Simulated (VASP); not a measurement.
# AlB16N16 in VASP: single point with PBE

Aim: the single point of AlB16N16 with PBE.

Everything below comes from runs of VASP 6.6.1. Logs are shortened: lines on timing, memory, paths and dates and some standing lists are left out, and cuts for length are marked.

### 1 The cell of the first run

The cell holds a slab with vacuum, 33 atoms: a = 10.040 Å, b = 10.040 Å, c = 12.000 Å, α = 90.00°, β = 90.00°, γ = 120.00°.

### 2 Single point, PBE, collinear spin

The input, INCAR:

```
SYSTEM = AlB16N16
PREC = Accurate
ENCUT = 520
EDIFF = 1E-6
ISMEAR = 0
SIGMA = 0.02
LREAL = Auto
LASPH = .TRUE.
NELM = 200
ALGO = Normal
ISIF = 2
LWAVE = .FALSE.
LCHARG = .FALSE.
ISPIN = 2
MAGMOM = 0 0 0 0 0 0 0 0 0 0 0 0 0 0 0 0 0 0 0 0 0 0 0 0 0 0 0 0 0 0 0 0 0.18
LORBIT = 11
GGA = PE
NBANDS = 92
GGA_COMPAT = .FALSE.
NELMDL = -8
```

The input, KPOINTS:

```
regular mesh
0
G
  1 1 1
  0 0 0
```

The input, POSCAR:

```
AlB16N16
1.0
   10.0400000000      0.0000000000      0.0000000000
   -5.0200000000      8.6948950000      0.0000000000
    0.0000000000      0.0000000000     12.0000000000
B N Al
16 16 1
Direct
   -0.0030280749      0.0002105833      0.0867025833
   -0.0034549613      0.2517099976      0.0856374167
   -0.0037446540      0.5009009309      0.0803937500
   -0.0036227507      0.7505995185      0.0784535000
    0.2463113028      0.0008333626      0.0790180833
    0.2463253607      0.2506668568      0.0823161667
    0.2462266446      0.5009505003      0.0825670000
    0.2462551143      0.7508779577      0.0802465000
    0.4959839597      0.0009924214      0.0778614167
    0.4961356306      0.2508105043      0.0781258333
    0.4961623971      0.5007831607      0.0807310833
    0.4958157082      0.7506547233      0.0827811667
    0.7447295882      0.0010944353      0.0866282500
    0.7458225278      0.2508275258      0.0788551667
    0.7462728630      0.5008040925      0.0782749167
    0.7463572913      0.7504562160      0.0812320000
    0.1632658201      0.0842318395      0.0815765000
    0.1627617266      0.3340523376      0.0842406667
    0.1628889053      0.5840831890      0.0813384167
    0.1629707445      0.8340683815      0.0789569167
    0.4127838134      0.0842417303      0.0772913333
    0.4128477772      0.3342455544      0.0800760833
    0.4128186865      0.5841359786      0.0822762500
    0.4129366655      0.8341514187      0.0806098333
    0.6623048727      0.0844832514      0.0774140833
    0.6628258251      0.3342932836      0.0776652500
    0.6628446866      0.5840951501      0.0793290000
    0.6628975803      0.8339463559      0.0849961667
    0.9127058528      0.0839224625      0.0908735833
    0.9127738487      0.3339939125      0.0819524167
    0.9129304309      0.5839678340      0.0782766667
    0.9129069750      0.8336085715      0.0792815000
    0.8500928300      1.0045699229      0.3081861667
```

Potentials or basis: VASP PAW PBE potentials, release 64 (B, N, Al).

On the command line:

```
$ cat potpaw_PBE.64/B/POTCAR potpaw_PBE.64/N/POTCAR potpaw_PBE.64/Al/POTCAR > POTCAR
$ mpirun -np 1 vasp_gam > vasp.out
```

OUTCAR:

```text
SYSTEM = AlB16N16
   PREC = Accurate
   ENCUT = 520
   EDIFF = 1E-6
   ISMEAR = 0
   LREAL = Auto
   LASPH = .TRUE.
   NELM = 200
   ISIF = 2
   ISPIN = 2
   LORBIT = 11
   GGA = PE
   NELMDL = -8

 ion  position               nearest neighbor table
   1  0.997  0.000  0.087-  17 1.45  32 1.45  29 1.46
   2  0.997  0.252  0.086-  30 1.44  18 1.45  29 1.46
   3  0.996  0.501  0.080-  31 1.45  19 1.45  30 1.45
   4  0.996  0.751  0.078-  32 1.45  20 1.45  31 1.45
   5  0.246  0.001  0.079-  17 1.45  21 1.45  20 1.45
   6  0.246  0.251  0.082-  17 1.45  22 1.45  18 1.45
[... 24 lines left out ...]
  31  0.913  0.584  0.078-   3 1.45   4 1.45  15 1.45
  32  0.913  0.834  0.079-   4 1.45  16 1.45   1 1.45
  33  0.850  0.005  0.308-

  LATTYP: Found a hexagonal cell.
 ALAT       =    10.0400000000
 C/A-ratio  =     1.1952191235

  Lattice vectors:

 A1 = (  10.0400000000,   0.0000000000,   0.0000000000)
 A2 = (  -5.0200000000,   8.6948950000,   0.0000000000)
 A3 = (   0.0000000000,   0.0000000000,  12.0000000000)

Analysis of symmetry for initial positions (statically):
=====================================================================
 Subroutine PRICEL returns:
 Original cell was already a primitive cell.

 Routine SETGRP: Setting up the symmetry group for a
 hexagonal supercell.

 Subroutine GETGRP returns: Found  1 space group operations
 (whereof  1 operations were pure point group operations)
 out of a pool of 24 trial point group operations.

The static configuration has the point symmetry C_1 .

Analysis of symmetry for dynamics (positions and initial velocities):
=====================================================================
 Subroutine PRICEL returns:
 Original cell was already a primitive cell.

 Routine SETGRP: Setting up the symmetry group for a
 hexagonal supercell.

 Subroutine GETGRP returns: Found  1 space group operations
 (whereof  1 operations were pure point group operations)
 out of a pool of 24 trial point group operations.

The dynamic configuration has the point symmetry C_1 .

Analysis of structural, dynamic, and magnetic symmetry:
=====================================================================
 Subroutine PRICEL returns:
 Original cell was already a primitive cell.

 Routine SETGRP: Setting up the symmetry group for a
 hexagonal supercell.

[... 179 lines left out ...]
   NGX = 37   NGY = 37   NGZ = 45

 number of electron     130.9999998 magnetization       1.0000006

 Free energy of the ion-electron system (eV)
  ---------------------------------------------------
  ext. energy  EPLUGINS =         0.00000000
  ---------------------------------------------------
  free energy    TOTEN  =      -281.78217480 eV

  energy without entropy =     -281.78217480  energy(sigma->0) =     -281.78217480

 E-fermi :  -0.3051     XC(G=0):  -3.9074

 val. band max:       -0.4072302470   @ k =   0.0000   0.0000   0.0000
 cond. band min:       0.0510739389   @ k =   0.0000   0.0000   0.0000
 fundamental gap:      0.4583041859
 Fermi energy:        -0.3050644768

 spin component 1

 k-point     1 :       0.0000    0.0000    0.0000
  band No.  band energies     occupation
      1     -21.1395      1.00000
      2     -20.0746      1.00000
      3     -20.0123      1.00000
      4     -19.9753      1.00000
      5     -19.9688      1.00000
      6     -19.9556      1.00000
[... 69 lines left out ...]
     76       2.2344      0.00000
     77       2.2423      0.00000
 Fermi energy:        -0.3050644768

 spin component 2

 k-point     1 :       0.0000    0.0000    0.0000
  band No.  band energies     occupation
      1     -21.1333      1.00000
      2     -20.0675      1.00000
      3     -20.0062      1.00000
      4     -19.9721      1.00000
      5     -19.9603      1.00000
      6     -19.9500      1.00000
[... 69 lines left out ...]
     76       2.2490      0.00000
     77       2.2600      0.00000
 [bands above 77 left out]

------------------------ aborting loop because EDIFF is reached ----------------------------------------

  FORCE on cell =-STRESS in cart. coord.  units (eV):
  Direction    XX          YY          ZZ          XY          YZ          ZX
  --------------------------------------------------------------------------------------
  -------------------------------------------------------------------------------------
  Total        2.4354495      1.9718881     -0.3480763     -0.2236961      0.1362917      0.0961054
  in kB        3.7248640      3.0158764     -0.5323604     -0.3421288      0.2084495      0.1469871
  external PRESSURE =       2.0694600 kB  Pullay stress =       0.0000000 kB

 VOLUME and BASIS-vectors are now :
 -----------------------------------------------------------------------------
  energy-cutoff  :      520.00
  volume of cell :     1047.56
      direct lattice vectors                 reciprocal lattice vectors
    10.040000000  0.000000000  0.000000000     0.099601594  0.057505007  0.000000000
    -5.020000000  8.694895000  0.000000000     0.000000000  0.115010014  0.000000000
     0.000000000  0.000000000 12.000000000     0.000000000  0.000000000  0.083333333

 POSITION                                       TOTAL-FORCE (eV/Angst)
 -----------------------------------------------------------------------------------
     10.00854      0.00183      1.04043         0.004269      0.002736      0.004113
      8.74173      2.18859      1.02765         0.003044      0.002603      0.005377
      7.48788      4.35528      0.96472         0.001305     -0.001689      0.001437
      6.23562      6.52638      0.94144         0.001180     -0.001587     -0.000144
      2.46878      0.00725      0.94822         0.000365     -0.000141      0.000972
      1.21476      2.17952      0.98779        -0.001984     -0.000870      0.000571
[... 25 lines left out ...]
      4.98087      7.24814      0.95138        -0.003966     -0.001130      0.010940
      8.51199      0.03973      3.69823         0.037027      0.046971     -0.010550
 -----------------------------------------------------------------------------------
    total drift:                                0.005950     -0.019841      0.003130

  FREE ENERGIE OF THE ION-ELECTRON SYSTEM (eV)
  ---------------------------------------------------
  free  energy   TOTEN  =      -281.7821748022 eV

  energy  without entropy=     -281.7821748022  energy(sigma->0) =     -281.78217480

 total charge

# of ion       s       p       d       tot
------------------------------------------
    1        0.733   1.414   0.000   2.147
    2        0.738   1.421   0.000   2.158
    3        0.738   1.423   0.000   2.161
    4        0.738   1.424   0.000   2.162
    5        0.738   1.424   0.000   2.162
    6        0.738   1.421   0.000   2.159
[... 25 lines left out ...]
   32        1.223   2.791   0.000   4.014
   33        0.612   0.152   0.000   0.764
--------------------------------------------------
tot         31.983  67.530   0.000  99.513

 magnetization (x)

# of ion       s       p       d       tot
------------------------------------------
    1        0.001   0.010   0.000   0.011
    2        0.000   0.000   0.000   0.000
    3        0.000   0.001   0.000   0.002
    4        0.000   0.002   0.000   0.002
    5        0.000   0.002   0.000   0.002
    6       -0.000   0.000   0.000   0.000
[... 25 lines left out ...]
   32        0.001   0.016   0.000   0.017
   33       -0.003   0.127   0.000   0.124
--------------------------------------------------
tot          0.002   0.197   0.000   0.199
```

stdout:

```text
POSCAR found type information on POSCAR B N Al
 POSCAR found :  3 types and      33 ions
 scaLAPACK will be used
 LDA part: xc-table for (Slater+PW92), standard interpolation
 POSCAR, INCAR and KPOINTS ok, starting setup
 FFT: planning ... GRIDC
 FFT: planning ... GRID_SOFT
 FFT: planning ... GRID
 WAVECAR not read
 entering main loop
```

It took 24 min on 1 thread of Intel Xeon 8259CL, shared host; peak memory 1.5 GiB.

Results:

```
Free energy                                           : -281.7822 eV
Largest force                                         : 0.061 eV/Å
Net moment                                            : 1.00 μB per cell
Site moments                                          : B +0.01, +0.00, -0.00 (each value once); N +0.01, -0.00, +0.00, +0.02 (each value once); Al +0.12 μB
Valence electrons inside the program's atomic spheres : B 2.15, 2.16 (each value once); N 4.02, 4.01, 4.00, 3.99 (each value once); Al 0.76
```

Forces in eV/Å, atoms in the order of the input:
```
B    0.004  0.003  0.004
B    0.003  0.003  0.005
B    0.001 -0.002  0.001
B    0.001 -0.002  0.000
B    0.000  0.000  0.001
B   -0.002 -0.001  0.001
B    0.000 -0.002  0.000
B    0.002 -0.003  0.000
B    0.003 -0.003  0.000
B   -0.001 -0.002 -0.003
B   -0.002 -0.001 -0.002
B   -0.002 -0.002 -0.003
B   -0.003 -0.006  0.010
B    0.000 -0.005  0.000
B   -0.001 -0.002 -0.001
B   -0.005 -0.003 -0.005
N   -0.002 -0.004  0.000
N   -0.003 -0.002 -0.003
N   -0.004 -0.001 -0.001
N   -0.003 -0.002  0.002
N   -0.002 -0.001  0.000
N   -0.001 -0.001  0.000
N   -0.003 -0.001 -0.004
N   -0.003 -0.001 -0.001
N   -0.005  0.006 -0.001
N   -0.001  0.002  0.002
N    0.002 -0.001 -0.003
N    0.001 -0.007 -0.012
N   -0.003 -0.003  0.009
N   -0.003 -0.002  0.000
N   -0.002 -0.001  0.002
N   -0.004 -0.001  0.011
Al   0.037  0.047 -0.011
```

Caveat: the k points lie up to 0.72 Å⁻¹ apart; there is no dipole correction, which matters where the two faces differ.
